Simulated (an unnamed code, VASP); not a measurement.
# One calculation of Ir4Pt, two programs

```xyz
5
Lattice="2.7655 0.0000 0.0000 -1.3828 2.3950 0.0000 0.0000 0.0000 11.1664" Properties=species:S:1:pos:R:3 pbc="T T T"
Ir    0.0000    1.5967    8.8690
Ir    0.0000    1.5967    4.4674
Ir    1.3828    0.7983    2.2975
Ir    1.3828    0.7983    6.6991
Pt    0.0000    0.0000    0.0000
```

Change from the starting cell: species swapped into the Co4H type (P-3m1, No. 164).

Alike in both runs: functional PBE; k mesh 6 × 6 × 2; occupations gaussian, width 0.2 eV; no spin polarisation.

The unnamed code relaxed the structure, and its values are those at the end. VASP's run is a single point on that final structure, the one shown.

|  | VASP | unnamed code |
| --- | --- | --- |
| version | VASP 6.6.1 | unnamed code |
| potentials or method | VASP PAW PBE potentials, release 64 (Ir, Pt) | scalar-relativistic, plane waves, PAW |
| plane-wave cutoff (eV) | 520 | 420 |
| valence electrons in the cell | 46 | 86 |

```csv
,VASP,unnamed code,unnamed code less VASP
gap on the k mesh at the Fermi level (eV),none,none,-
pressure (GPa),0.0,-0.2,-0.27
rms of the force components (eV/Å),0.014,0.001,-0.0132
```

A gap of «none» marks a metal or a gap that the smearing closes. With one functional, cell and mesh, what is left measures potentials, basis and numerics. VASP's potentials hold 46 valence electrons a cell and the unnamed code's 86, so a difference there can come from the potentials and not from the codes.

The k mesh is coarse, so the values compare programs but aren't converged. Spin-orbit coupling is off throughout.

How long it took:

- unnamed code: 44 s of wall time on 1 thread of an Intel Xeon Platinum 8488C (Sapphire Rapids), started by `dft run input.yaml --threads 1 --pin off --max-ram 2560MiB --backend cpu --events-out ev --progress --plain --runs-dir out`.

Each run was timed once on a shared host, so it is rough. The unnamed code's time covers its whole relaxation, of 13 steps. The unnamed code was a development build.
